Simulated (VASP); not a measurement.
# CoO (R-3m) in VASP: settings compared, part 2 of 2

VASP 6.6.1.

## (3) Single point, PBE, collinear spin, ferromagnetic start

Contents of INCAR:

```
PREC = Accurate
ENCUT = 700
EDIFF = 1E-6
ISMEAR = -1
SIGMA = 0.05
LREAL = F
LASPH = T
NELM = 200
ALGO = Normal
ISIF = 2
LWAVE = F
LCHARG = T
ISPIN = 2
MAGMOM = 2 0
LORBIT = 11
LMAXMIX = 4
GGA = PE
LELF = T
LVHAR = T
NBANDS = 22
GGA_COMPAT = F
```

Contents of KPOINTS:

```
Automatic mesh
0
Gamma
  11 11 11
```

Contents of POSCAR:

```
CoO
1.0
    1.4747370529      0.8514398345      2.3901185036
   -1.4747370529      0.8514398345      2.3901185036
    0.0000000000     -1.7028796690      2.3901185036
Co O
1 1
Direct
    0.0000000000      0.0000000000      0.0000000000
    0.5000000000      0.5000000000      0.5000000000
```

Potentials or basis: VASP PAW PBE potentials, release 64 (Co_sv, O).

Launch:

```console
> cat potpaw_PBE.64/Co_sv/POTCAR potpaw_PBE.64/O/POTCAR > POTCAR
> mpirun -np 1 vasp_std > vasp.out
```

OUTCAR:

```text
PREC = Accurate
   ENCUT = 700
   EDIFF = 1E-6
   ISMEAR = -1
   LREAL = F
   LASPH = T
   NELM = 200
   ISIF = 2
   ISPIN = 2
   LORBIT = 11
   GGA = PE

 ion  position               nearest neighbor table
   1  0.000  0.000  0.000-   2 2.08   2 2.08   2 2.08   2 2.08   2 2.08   2 2.08
   2  0.500  0.500  0.500-   1 2.08   1 2.08   1 2.08   1 2.08   1 2.08   1 2.08

  LATTYP: Found a trigonal (rhomboedric) cell.
 ALAT       =     2.9347002621
 COS(alpha) =     0.4949531367

  Lattice vectors:

 A1 = (   1.4747370529,   0.8514398345,   2.3901185036)
 A2 = (  -1.4747370529,   0.8514398345,   2.3901185036)
 A3 = (   0.0000000000,  -1.7028796690,   2.3901185036)

Analysis of symmetry for initial positions (statically):
=====================================================================
 Subroutine PRICEL returns:
 Original cell was already a primitive cell.

 Routine SETGRP: Setting up the symmetry group for a
 trigonal (rhombohedral) supercell.

 Subroutine GETGRP returns: Found 12 space group operations
 (whereof 12 operations were pure point group operations)
 out of a pool of 12 trial point group operations.

The static configuration has the point symmetry D_3d.

Analysis of symmetry for dynamics (positions and initial velocities):
=====================================================================
 Subroutine PRICEL returns:
 Original cell was already a primitive cell.

 Routine SETGRP: Setting up the symmetry group for a
 trigonal (rhombohedral) supercell.

 Subroutine GETGRP returns: Found 12 space group operations
 (whereof 12 operations were pure point group operations)
 out of a pool of 12 trial point group operations.

The dynamic configuration has the point symmetry D_3d.

Analysis of structural, dynamic, and magnetic symmetry:
=====================================================================
 Subroutine PRICEL returns:
 Original cell was already a primitive cell.

 Routine SETGRP: Setting up the symmetry group for a
 trigonal (rhombohedral) supercell.

 Subroutine GETGRP returns: Found 12 space group operations
 (whereof 12 operations were pure point group operations)
 out of a pool of 12 trial point group operations.

The overall configuration has the point symmetry D_3d.

 Subroutine INISYM returns: Found 12 space group operations
 (whereof 12 operations are pure point group operations),
 and found     1 'primitive' translations

----------------------------------------------------------------------------------------

                                     Primitive cell

  volume of cell :      18.0069

  direct lattice vectors                    reciprocal lattice vectors
     1.474737053  0.851439835  2.390118504     0.339043492  0.195746851  0.139463099
    -1.474737053  0.851439835  2.390118504    -0.339043492  0.195746851  0.139463099
     0.000000000 -1.702879669  2.390118504     0.000000000 -0.391493703  0.139463099

  length of vectors
     2.934700262  2.934700262  2.934700262     0.415592679  0.415592679  0.415592679

  position of ions in fractional coordinates (direct lattice)
     0.000000000  0.000000000  0.000000000
[... 62 lines left out ...]
   total plane-waves  NPLWV =  21952
   dimension x,y,z NGX =    28 NGY =   28 NGZ =   28
   dimension x,y,z NGXF=    56 NGYF=   56 NGZF=   56
   ions per type =               1   1
   NGX,Y,Z   is equivalent  to a cutoff of  15.86, 15.86, 15.86 a.u.
   NGXF,Y,Z  is equivalent  to a cutoff of  31.72, 31.72, 31.72 a.u.
 SYSTEM =  unknown system
   PREC   = accura    normal or accurate (medium, high low for compatibility)
   ISTART =      0    job   : 0-new  1-cont  2-samecut
   ICHARG =      2    charge: 1-file 2-atom 10-const
   ISPIN  =      2    spin polarized calculation?
   LNONCOLLINEAR =      F non collinear calculations
   LSORBIT =      F    spin-orbit coupling
   LASPH  =      T    aspherical Exc in radial PAW
   ENCUT  =  700.0 eV  51.45 Ry    7.17 a.u.   6.33  6.33  6.33*2*pi/ulx,y,z
   NELM   =    200;   NELMIN=  2; NELMDL= -5     # of ELM steps
   EDIFF  = 0.1E-05   stopping-criterion for ELM
   LREAL  =      F    real-space projection
   EDIFFG = 0.1E-04   stopping-criterion for IOM
   NSW    =      0    number of steps for IOM
   IBRION =     -1    ionic relax: 0-MD 1-quasi-New 2-CG
   NFREE  =      0    steps in history (QN), initial steepest desc. (CG)
   ISIF   =      2    stress and relaxation
   ISYM   =      2    0-nonsym 1-usesym 2-fastsym
   POTIM  = 0.5000    time-step for ionic-motion
   TEBEG  =    0.0;   TEEND  =   0.0 temperature during run
   PSTRESS=    0.0 pullay stress
   NELECT =      23.0000    total number of electrons
   NUPDOWN=      -1.0000    fix difference up-down
   EMIN   =  10.00;   EMAX   =-10.00  energy-range for DOS
   EFERMI =   0.00;   METHOD = LEGACY
   ISMEAR =    -1;   SIGMA  =   0.05  broadening in eV -4-tet -1-fermi 0-gaus
   EFERMI_NEDOS =   21; number of points for ismear=-14 and -15
   IALGO  =     38    algorithm
   IMIX   =      4    mixing-type and parameters
     AMIX     =   0.40;   BMIX     =  1.00
     AMIX_MAG =   1.60;   BMIX_MAG =  1.00
  volume/ion in A,a.u.               =       9.00        60.76
  Fermi-wavevector in a.u.,A,eV,Ry     =   1.776251  3.356628 42.927306  3.155068
  Thomas-Fermi vector in A             =   2.841882
   LORBIT       =     11    0 simple, 1 ext, 2 COOP (PROOUT), +10 PAW based schemes
   GGA     = PE    functional components
   LHFCALC =     F    Hartree Fock is set to
   AEXX    =    0.0000 exact exchange contribution
   IVDW    =     0    specifies the selected vdW correction
   LEPSILON=     F    determine dielectric tensor
   LRPA    =     F    only Hartree local field effects (RPA)
 spin polarized calculation
  energy-cutoff  :      700.00
  volume of cell :       18.01
 maximum number of plane-waves:       769
 NGX is ok and might be reduce to    28

 number of electron      22.9999985 magnetization       2.7071857

 Free energy of the ion-electron system (eV)
  ---------------------------------------------------
  ext. energy  EPLUGINS =         0.00000000
  ---------------------------------------------------
  free energy    TOTEN  =       -13.11028477 eV

  energy without entropy =      -13.07507754  energy(sigma->0) =      -13.09268115

 E-fermi :  10.0149     XC(G=0): -13.1187

 val. band max:       10.0146535787   @ k =   0.4545   0.1818   0.1818
 cond. band min:      10.0150552896   @ k =  -0.3636   0.4545   0.0909
 fundamental gap:      0.0004017109
 Fermi energy:        10.0149320555

 spin component 1

 k-point     1 :       0.0000    0.0000    0.0000
  band No.  band energies     occupation
      1     -86.7687      1.00000
      2     -50.0265      1.00000
      3     -50.0265      1.00000
      4     -50.0137      1.00000
      5     -10.9094      1.00000
      6       6.5016      1.00000
[... 589 lines left out ...]
     21      38.7440      0.00000
     22      40.4999      0.00000

 [... further k-points ...]

 spin component 2

 k-point     1 :       0.0000    0.0000    0.0000
  band No.  band energies     occupation
      1     -83.8906      1.00000
      2     -47.2141      1.00000
      3     -47.2141      1.00000
      4     -47.2101      1.00000
      5     -10.4819      1.00000
      6       6.9743      1.00000
[... 589 lines left out ...]
     21      39.3163      0.00000
     22      41.0827      0.00000

 [... further k-points ...]
[... 5 lines left out ...]
  --------------------------------------------------------------------------------------
  -------------------------------------------------------------------------------------
  Total        1.1707158      1.1707158      1.0846092      0.0000000      0.0000000      0.0000000
  in kB      104.1652408    104.1652408     96.5038501      0.0000000      0.0000000      0.0000000
  external PRESSURE =     101.6114439 kB  Pullay stress =       0.0000000 kB

 VOLUME and BASIS-vectors are now :
 -----------------------------------------------------------------------------
  energy-cutoff  :      700.00
  volume of cell :       18.01
      direct lattice vectors                 reciprocal lattice vectors
     1.474737053  0.851439835  2.390118504     0.339043492  0.195746851  0.139463099
    -1.474737053  0.851439835  2.390118504    -0.339043492  0.195746851  0.139463099
     0.000000000 -1.702879669  2.390118504     0.000000000 -0.391493703  0.139463099

 POSITION                                       TOTAL-FORCE (eV/Angst)
 -----------------------------------------------------------------------------------
      0.00000      0.00000      0.00000        -0.000000      0.000000      0.000000
      0.00000      0.00000      3.58518         0.000000      0.000000     -0.000000
 -----------------------------------------------------------------------------------
    total drift:                                0.000000      0.000000      0.000000

  FREE ENERGIE OF THE ION-ELECTRON SYSTEM (eV)
  ---------------------------------------------------
  free  energy   TOTEN  =       -13.1102847652 eV

  energy  without entropy=      -13.0750775408  energy(sigma->0) =      -13.09268115

 total charge

# of ion       s       p       d       tot
------------------------------------------
    1        2.149   6.073   6.704  14.927
    2        1.553   3.459   0.000   5.012
--------------------------------------------------
tot          3.702   9.533   6.704  19.939

 magnetization (x)

# of ion       s       p       d       tot
------------------------------------------
    1        0.014   0.011   2.341   2.366
    2        0.030   0.219   0.000   0.249
--------------------------------------------------
tot          0.044   0.230   2.341   2.615
```

Wall time 5.2 min (1 thread of Intel Xeon Platinum 8259CL at 2.50GHz (Skylake/Cascade Lake), shared host); peak memory 0.27 GiB.

Results:

- Free energy: -13.1103 eV
- Pressure: 10.2 GPa
- Net moment: 2.71 μB per cell
- Site moments: Co +2.37; O +0.25 μB
- Valence electrons inside the program's atomic spheres: Co 14.93; O 5.01

Caveat: the cell stands under pressure; a cell with one magnetic atom can't hold antiferromagnetic order, which such compounds often take; semilocal functionals often make such compounds metallic where correlation or magnetic order opens a gap, which also shifts bond lengths. With open d or f shells a metallic result of PBE can be an artefact of self-interaction; +U or a hybrid may open a gap.

## (4) Single point, PBE, collinear spin, ferromagnetic start

This run uses another cell than the first one, of 9.96 Å³/atom.

Contents of INCAR:

```
SYSTEM = CoO
PREC     = Accurate       ! precision mode
ENCUT    = 700            ! plane-wave cutoff, eV
EDIFF    = 1E-6           ! SCF threshold, eV
ISMEAR   = -1             ! smearing method
SIGMA    = 0.05           ! smearing width, eV
LREAL    = .False.        ! projectors in reciprocal space
LASPH    = .True.         ! aspherical terms in the spheres
NELM     = 200            ! most SCF steps
ALGO     = Normal         ! electronic algorithm
ISIF     = 2              ! what is computed and relaxed
LWAVE    = .False.        ! write WAVECAR
LCHARG   = .False.        ! write CHGCAR
ISPIN    = 2              ! spin polarisation
MAGMOM   = 2 0            ! initial moments
LORBIT   = 11             ! projections on sites
LMAXMIX  = 4              ! l up to which the mixer works
GGA      = PE             ! functional
NBANDS   = 22             ! bands
GGA_COMPAT= .False.
```

Contents of KPOINTS:

```
regular mesh
0
Gamma
  11 11 11
  0 0 0
```

Contents of POSCAR:

```
CoO
1.0
    1.5252806262      0.8806211801      2.4720348897
   -1.5252806262      0.8806211801      2.4720348897
    0.0000000000     -1.7612423603      2.4720348897
Co O
1 1
Direct
    0.0000000000      0.0000000000      0.0000000000
    0.5000000000      0.5000000000      0.5000000000
```

Launch:

```console
> cat potpaw_PBE.64/Co_sv/POTCAR potpaw_PBE.64/O/POTCAR > POTCAR
> mpirun -np 1 vasp_std > vasp.out
```

Wall time 3.5 min (1 thread of AMD EPYC 9R14 (Zen 4), shared host); peak memory 0.24 GiB.

The run converged. Its results:

- Free energy: -13.1313 eV
- Pressure: -7.2 GPa
- Band gap on the k mesh: zero (filled and empty bands overlap)
- Net moment: 2.97 μB per cell
- Site moments: Co +2.55; O +0.30 μB
- Valence electrons inside the program's atomic spheres: Co 14.85; O 4.97

Stress tensor (GPa, compression positive):
```
-7.11  0.00  0.00
 0.00 -7.11  0.00
 0.00  0.00 -7.46
```

Levels at points of the mesh, in eV from the Fermi level:
Spin up:
```tsv
k point	band 10	band 11	band 12	band 13	band 14	band 15	band 16	band 17
(0.00, 0.00, 0.00)	-3.05	-3.05	-3.02	-3.00	0.77	16.67	17.72	17.72
```
Spin down:
| k point | band 7 | band 8 | band 9 | band 10 | band 11 | band 12 | band 13 | band 14 |
| --- | --- | --- | --- | --- | --- | --- | --- | --- |
| (0.00, 0.00, 0.00) | -2.49 | -2.44 | -1.04 | -1.04 | -1.03 | 0.13 | 0.13 | 1.32 |

Caveat: the cell stands under tension; a cell with one magnetic atom can't hold antiferromagnetic order, which such compounds often take; semilocal functionals often make such compounds metallic where correlation or magnetic order opens a gap, which also shifts bond lengths. With open d or f shells a metallic result of PBE can be an artefact of self-interaction; +U or a hybrid may open a gap.

## (5) Single point, HSE06, collinear spin, ferromagnetic start

This run uses another cell than the first one, of 10.15 Å³/atom.

Contents of POSCAR:

```
CoO
1.0
    1.5349960513      0.8862303835      2.4877807593
   -1.5349960513      0.8862303835      2.4877807593
    0.0000000000     -1.7724607669      2.4877807593
Co O
1 1
Direct
    0.0000000000      0.0000000000      0.0000000000
    0.5000000000      0.5000000000      0.5000000000
```

Contents of INCAR.step1:

```
SYSTEM = CoO
PREC     = Accurate       ! precision mode
ENCUT    = 520            ! plane-wave cutoff, eV
EDIFF    = 1E-5           ! SCF threshold, eV
ISMEAR   = -1             ! smearing method
SIGMA    = 0.05           ! smearing width, eV
LREAL    = .FALSE.        ! projectors in reciprocal space
LASPH    = .TRUE.         ! aspherical terms in the spheres
NELM     = 150            ! most SCF steps
ALGO     = Normal         ! electronic algorithm
ISIF     = 2              ! what is computed and relaxed
LWAVE    = .TRUE.         ! write WAVECAR
ISPIN    = 2              ! spin polarisation
MAGMOM   = 2 0            ! initial moments
LORBIT   = 11             ! projections on sites
LMAXMIX  = 4              ! l up to which the mixer works
GGA      = PE             ! functional
NBANDS   = 18             ! bands
KPAR     = 2
```

Contents of INCAR.step2:

```
SYSTEM = CoO
PREC     = Accurate       ! precision mode
ENCUT    = 520            ! plane-wave cutoff, eV
EDIFF    = 1E-6           ! SCF threshold, eV
ISMEAR   = -1             ! smearing method
SIGMA    = 0.05           ! smearing width, eV
LREAL    = .FALSE.        ! projectors in reciprocal space
LASPH    = .TRUE.         ! aspherical terms in the spheres
NELM     = 150            ! most SCF steps
ALGO     = Normal         ! electronic algorithm
ISIF     = 2              ! what is computed and relaxed
LWAVE    = .FALSE.        ! write WAVECAR
LCHARG   = .TRUE.         ! write CHGCAR
ISPIN    = 2              ! spin polarisation
MAGMOM   = 2 0            ! initial moments
LORBIT   = 11             ! projections on sites
LMAXMIX  = 4              ! l up to which the mixer works
GGA      = PE             ! functional
LHFCALC  = .TRUE.         ! exact exchange
HFSCREEN = 0.2079         ! screening, 1/A
PRECFOCK = Normal       
LVHAR    = .TRUE.       
ISTART   = 1            
NBANDS   = 18             ! bands
KPAR     = 2
```

Contents of KPOINTS:

```
regular mesh
0
G
  6 6 6
  0 0 0
```

Potentials or basis: VASP PAW PBE potentials, release 64 (Co, O).

Launch:

```console
> cat potpaw_PBE.64/Co/POTCAR potpaw_PBE.64/O/POTCAR > POTCAR
> cp INCAR.step1 INCAR
> mpirun -np 2 vasp_std > vasp.out
> cp INCAR.step2 INCAR
> mpirun -np 2 vasp_std > vasp.out
```

Run time: 82 min. Hardware: 2 MPI ranks of Intel Xeon Platinum 8375C at 2.90GHz (Ice Lake), shared host; peak memory 0.26 GiB.

Results (log left out):

- Free energy: -18.3145 eV
- Pressure: -13.6 GPa
- Band gap on the k mesh: zero (filled and empty bands overlap)
- Net moment: 3.00 μB per cell
- Site moments: Co +2.72; O +0.26 μB
- Valence electrons inside the program's atomic spheres: Co 7.67; O 5.01

Stress tensor (GPa, compression positive):
```
-12.55   0.00   0.00
  0.00 -12.55   0.00
  0.00   0.00 -15.58
```

Levels at points of the mesh, in eV from the Fermi level:
Spin up:
```tsv
k point	band 6	band 7	band 8	band 9	band 10	band 11	band 12	band 13
(0.00, 0.00, 0.00)	-5.17	-3.96	-3.96	-3.88	1.30	17.43	18.37	18.37
(0.50, 0.00, 0.00)	-4.82	-4.28	-1.71	-1.66	5.54	10.06	13.95	14.12
(0.50, 0.50, 0.00)	-5.25	-5.17	-5.12	-4.51	6.33	10.63	11.84	16.40
(0.50, 0.50, 0.50)	-5.38	-3.78	-1.69	-1.69	5.52	10.18	13.84	13.84
```
Spin down:
```
           k point  band 3  band 4  band 5  band 6  band 7  band 8  band 9  band 10
(0.00, 0.00, 0.00)   -3.10   -3.10   -3.10   -1.24   -1.24    1.86    2.19     2.19
(0.50, 0.00, 0.00)   -5.18   -4.91   -2.31   -0.28    0.75    4.70    4.81     5.77
(0.50, 0.50, 0.00)   -4.49   -4.46   -3.55   -1.01    0.60    2.87    3.13     7.23
(0.50, 0.50, 0.50)   -5.16   -5.16   -1.99    0.68    0.68    4.69    4.69     5.75
```

Caveat: the k points lie up to 0.42 Å⁻¹ apart, too coarse for converged energies and pressures of a metal; the PAW data sets were made with another functional, which shifts forces and pressure a little; a cell with one magnetic atom can't hold antiferromagnetic order, which such compounds often take.

## (6) Summary

| level | potentials or basis | cell | k mesh | cutoff (eV) | grid for exact exchange (PRECFOCK) | share of exact exchange | screening parameter | gap on the mesh (eV) | pressure (GPa) | moment (μB) |
| --- | --- | --- | --- | --- | --- | --- | --- | --- | --- | --- |
| r2SCAN | VASP PAW PBE potentials, release 64 (Co_sv, O) | a = 2.935 Å, angles 60.3°, 2 atoms | 11 × 11 × 11 | 770 | - | - | - | none | 9.1 | 3.00 |
| PBE | VASP PAW PBE potentials, release 64 (Co_sv, O) | a = 2.935 Å, angles 60.3°, 2 atoms | 11 × 11 × 11 | 700 | - | - | - | none | 10.2 | 2.71 |
| PBE | VASP PAW PBE potentials, release 64 (Co_sv, O) | a = 3.035 Å, angles 60.3°, 2 atoms | 11 × 11 × 11 | 700 | - | - | - | none | -7.2 | 2.97 |
| HSE06 | VASP PAW PBE potentials, release 64 (Co, O) | a = 3.055 Å, angles 60.3°, 2 atoms | 6 × 6 × 6 | 520 | Normal | 0.25 | 0.2079 1/Å | none | -13.6 | 3.00 |

Alike in all rows: task single point; spin collinear, ferromagnetic start; smearing fermi-dirac 0.05 eV.

Caveats: some runs use coarse meshes; a cell with one magnetic atom can't hold antiferromagnetic order, which such compounds often take; semilocal functionals often make such compounds metallic where correlation or magnetic order opens a gap, which also shifts bond lengths (at least some runs); the cell stands under pressure (at least some runs); the PAW data sets were made with another functional, which shifts forces and pressure a little (at least some runs); the cell stands under tension (at least some runs).

Absolute energies hang on the potentials; compare differences alone.

The gap in the log of VASP goes by the Fermi energy; the results here count the filled bands.